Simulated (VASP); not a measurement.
# PbO (R-3m) in VASP: single point with HSE06

Aim: the single point of PbO with HSE06.

Program: VASP 6.6.1. These are calculated values, not measurements. Logs are shortened: lines on timing, memory, paths and dates and some standing lists are left out, and cuts for length are marked.

## (1) The cell of the first run

Symmetry: R-3m, No. 166, trigonal system. Conventional cell: a = 3.686 Å, b = 3.686 Å, c = 8.909 Å, α = 90.00°, β = 90.00°, γ = 120.00°. Pb (site symmetry -3m) has 6 O at 2.60 Å within 3.4 Å. O (site symmetry -3m) has 6 Pb at 2.60 Å within 3.4 Å.

## (2) Single point, HSE06 (strain along [111] -1.3%)

POSCAR

```
PbO
1.0
   -0.0231111218      2.5834063750      2.5834063750
    2.5834063750     -0.0231111218      2.5834063750
    2.5834063750      2.5834063750     -0.0231111218
Pb O
1 1
Direct
    0.0000000000      0.0000000000      0.0000000000
    0.5000000000      0.5000000000      0.5000000000
```

INCAR.step1

```
PREC = Accurate
ENCUT = 520
EDIFF = 1E-5
ISMEAR = -1
SIGMA = 0.02
LREAL = False
LASPH = True
NELM = 100
ALGO = Normal
ISIF = 2
LWAVE = True
LCHARG = False
GGA = PE
NBANDS = 17
```

INCAR.step2

```
PREC = Accurate
ENCUT = 520
EDIFF = 1E-6
ISMEAR = -1
SIGMA = 0.02
LREAL = False
LASPH = True
NELM = 100
ALGO = Normal
ISIF = 2
LWAVE = False
LCHARG = False
GGA = PE
LHFCALC = True
HFSCREEN = 0.2079
PRECFOCK = Normal
ISTART = 1
NBANDS = 17
```

KPOINTS

```
regular mesh
0
Gamma
  6 6 6
```

Potentials or basis: VASP PAW PBE potentials, release 64 (Pb_d, O).

On the command line:

```bash
> cat potpaw_PBE.64/Pb_d/POTCAR potpaw_PBE.64/O/POTCAR > POTCAR
> cp INCAR.step1 INCAR
> mpirun -np 1 vasp_std > vasp.out
> cp INCAR.step2 INCAR
> mpirun -np 1 vasp_std > vasp.out
```

OUTCAR:

```text
PREC = Accurate
   ENCUT = 520
   EDIFF = 1E-6
   ISMEAR = -1
   LREAL = False
   LASPH = True
   NELM = 100
   ISIF = 2
   GGA = PE
   LHFCALC = True
   HFSCREEN = 0.2079
   PRECFOCK = Normal
   ISTART = 1

 ion  position               nearest neighbor table
   1  0.000  0.000  0.000-   2 2.60   2 2.60   2 2.60   2 2.60   2 2.60   2 2.60
   2  0.500  0.500  0.500-   1 2.60   1 2.60   1 2.60   1 2.60   1 2.60   1 2.60

  LATTYP: Found a trigonal (rhomboedric) cell.
 ALAT       =     3.6535614297
 COS(alpha) =     0.4910343633

  Lattice vectors:

 A1 = (  -0.0231111218,   2.5834063750,   2.5834063750)
 A2 = (   2.5834063750,  -0.0231111218,   2.5834063750)
 A3 = (   2.5834063750,   2.5834063750,  -0.0231111218)

Analysis of symmetry for initial positions (statically):
=====================================================================
 Subroutine PRICEL returns:
 Original cell was already a primitive cell.

 Routine SETGRP: Setting up the symmetry group for a
 trigonal (rhombohedral) supercell.

 Subroutine GETGRP returns: Found 12 space group operations
 (whereof 12 operations were pure point group operations)
 out of a pool of 12 trial point group operations.

The static configuration has the point symmetry D_3d.

Analysis of symmetry for dynamics (positions and initial velocities):
=====================================================================
 Subroutine PRICEL returns:
 Original cell was already a primitive cell.

 Routine SETGRP: Setting up the symmetry group for a
 trigonal (rhombohedral) supercell.

 Subroutine GETGRP returns: Found 12 space group operations
 (whereof 12 operations were pure point group operations)
 out of a pool of 12 trial point group operations.

The dynamic configuration has the point symmetry D_3d.

 Subroutine INISYM returns: Found 12 space group operations
 (whereof 12 operations are pure point group operations),
 and found     1 'primitive' translations

----------------------------------------------------------------------------------------

                                     Primitive cell

  volume of cell :      34.9460

  direct lattice vectors                    reciprocal lattice vectors
[... 89 lines left out ...]
   EDIFFG = 0.1E-04   stopping-criterion for IOM
   NSW    =      0    number of steps for IOM
   IBRION =     -1    ionic relax: 0-MD 1-quasi-New 2-CG
   NFREE  =      0    steps in history (QN), initial steepest desc. (CG)
   ISIF   =      2    stress and relaxation
   ISYM   =      3    0-nonsym 1-usesym 2-fastsym
   POTIM  = 0.5000    time-step for ionic-motion
   TEBEG  =    0.0;   TEEND  =   0.0 temperature during run
   PSTRESS=    0.0 pullay stress
   NELECT =      20.0000    total number of electrons
   NUPDOWN=      -1.0000    fix difference up-down
   EMIN   =  10.00;   EMAX   =-10.00  energy-range for DOS
   EFERMI =   0.00;   METHOD = LEGACY
   ISMEAR =    -1;   SIGMA  =   0.02  broadening in eV -4-tet -1-fermi 0-gaus
   EFERMI_NEDOS =   21; number of points for ismear=-14 and -15
   IALGO  =     38    algorithm
   IMIX   =      1    mixing-type and parameters
     AMIX     =   0.40;   BMIX     =  1.00
     AMIX_MAG =   1.60;   BMIX_MAG =  1.00
  volume/ion in A,a.u.               =      17.47       117.91
  Fermi-wavevector in a.u.,A,eV,Ry     =   1.359208  2.568530 25.136021  1.847445
  Thomas-Fermi vector in A             =   2.485975
   LORBIT       =      0    0 simple, 1 ext, 2 COOP (PROOUT), +10 PAW based schemes
   GGA     = PE    functional components
   LHFCALC =     T    Hartree Fock is set to
   PRECFOCK=normal    Normal, Fast or Accurate (Low or Medium for compatibility)
   ENCUT4O =  -1.0   cutoff for four orbital integrals eV
   NKREDX  =     1    reduce k-point grid by
   NKREDY  =     1    reduce k-point grid by
   NKREDZ  =     1    reduce k-point grid by
   AEXX    =    0.2500 exact exchange contribution
   HFSCREEN=    0.2079 screening length (either q_TF or 0.3 A-1)
   HFSCREENC=   0.2079 screening length for correlation (either q_TF or 0.3 A-1)
   ENCUTFOCK=  -1.0 apply spherical cutoff to Coloumb kernel
   IVDW    =     0    specifies the selected vdW correction
   LEPSILON=     F    determine dielectric tensor
   LRPA    =     F    only Hartree local field effects (RPA)
 non-spin polarized calculation
  energy-cutoff  :      520.00
  volume of cell :       34.95
 maximum number of plane-waves:       951
  NGX = 24; NGY = 24; NGZ = 24

 number of electron      19.9999998 magnetization

 Free energy of the ion-electron system (eV)
  ---------------------------------------------------
  ext. energy  EPLUGINS =         0.00000000
  ---------------------------------------------------
  free energy    TOTEN  =       -12.67255036 eV

  energy without entropy =      -12.67234027  energy(sigma->0) =      -12.67244531

 E-fermi :   6.7937     XC(G=0):  -8.8444

 val. band max:        6.7325594120   @ k =   0.5000   0.0000   0.0000
 cond. band min:       6.8476844412   @ k =   0.5000   0.5000   0.5000
 fundamental gap:      0.1151250292
 Fermi energy:         6.7936531199

 k-point     1 :       0.0000    0.0000    0.0000
  band No.  band energies     occupation
      1     -13.5875      2.00000
      2     -11.6970      2.00000
      3     -11.6970      2.00000
      4     -11.6939      2.00000
      5     -11.5815      2.00000
      6     -11.5815      2.00000
[... 457 lines left out ...]
      4     -11.5600      2.00000
      5     -11.4888      2.00000
      6     -10.7282      2.00000
[... 9 lines left out ...]
     16      23.5355      0.00000
     17      26.0650      0.00000

 [... further k-points ...]

------------------------ aborting loop because EDIFF is reached ----------------------------------------

  FORCE on cell =-STRESS in cart. coord.  units (eV):
  Direction    XX          YY          ZZ          XY          YZ          ZX
  --------------------------------------------------------------------------------------
  -------------------------------------------------------------------------------------
  Total        0.2211416      0.2211416      0.2211416      0.0615008      0.0615008      0.0615008
  in kB       10.1387410     10.1387410     10.1387410      2.8196452      2.8196452      2.8196452
  external PRESSURE =      10.1387410 kB  Pullay stress =       0.0000000 kB

 VOLUME and BASIS-vectors are now :
 -----------------------------------------------------------------------------
  energy-cutoff  :      520.00
  volume of cell :       34.95
      direct lattice vectors                 reciprocal lattice vectors
    -0.023111122  2.583406375  2.583406375    -0.190964939  0.192688730  0.192688730
     2.583406375 -0.023111122  2.583406375     0.192688730 -0.190964939  0.192688730
     2.583406375  2.583406375 -0.023111122     0.192688730  0.192688730 -0.190964939

 POSITION                                       TOTAL-FORCE (eV/Angst)
 -----------------------------------------------------------------------------------
      0.00000      0.00000      0.00000         0.000000     -0.000000      0.000000
      2.57185      2.57185      2.57185        -0.000000      0.000000     -0.000000
 -----------------------------------------------------------------------------------
    total drift:                               -0.000001      0.000004     -0.000006

  FREE ENERGIE OF THE ION-ELECTRON SYSTEM (eV)
  ---------------------------------------------------
  free  energy   TOTEN  =       -12.6725503597 eV

  energy  without entropy=      -12.6723402658  energy(sigma->0) =      -12.67244531
```

OSZICAR.step1:

```text
N       E                     dE             d eps       ncg     rms          rms(c)
DAV:   1     0.174324758322E+03    0.17432E+03   -0.10322E+04  1088   0.141E+03
DAV:   2     0.688608861383E+00   -0.17364E+03   -0.16519E+03  1138   0.355E+02
DAV:   3    -0.122924420576E+02   -0.12981E+02   -0.12907E+02  1334   0.104E+02
DAV:   4    -0.125506256222E+02   -0.25818E+00   -0.25806E+00  1443   0.154E+01
DAV:   5    -0.125587848911E+02   -0.81593E-02   -0.81579E-02  1468   0.257E+00    0.863E+00
DAV:   6    -0.106770174290E+02    0.18818E+01   -0.15201E+01  1530   0.278E+01    0.501E+00
DAV:   7    -0.103829572519E+02    0.29406E+00   -0.19221E+00  1367   0.116E+01    0.150E+00
DAV:   8    -0.104118321575E+02   -0.28875E-01   -0.43474E-01  1177   0.614E+00    0.177E+00
DAV:   9    -0.103679233722E+02    0.43909E-01   -0.59552E-02  1293   0.264E+00    0.255E-01
DAV:  10    -0.103679092721E+02    0.14100E-04   -0.62393E-03  1302   0.592E-01    0.148E-01
DAV:  11    -0.103676682818E+02    0.24099E-03   -0.10295E-03  1220   0.219E-01    0.221E-02
DAV:  12    -0.103676659646E+02    0.23171E-05   -0.21821E-05  1389   0.565E-02
   1 F= -.10367666E+02 E0= -.10367666E+02  d E =-.934244E-08
```

It took 72 min on 1 thread of Intel Xeon Platinum 8559C (Emerald Rapids), shared host; peak memory 0.29 GiB.

What came out:

| Quantity | Value |
| --- | --- |
| Free energy | -12.6726 eV |
| Pressure | 1.0 GPa |
| Band gap on the k mesh | 0.12 eV (least direct gap 0.13 eV) |

Caveat: the cell differs from its parent crystal (strain along [111] -1.3%); the structure was generated, so it needn't be the stable form of PbO; the PAW data sets were made with another functional, which shifts forces and pressure a little; spin-orbit coupling is left out, which moves the levels of the heavy elements.
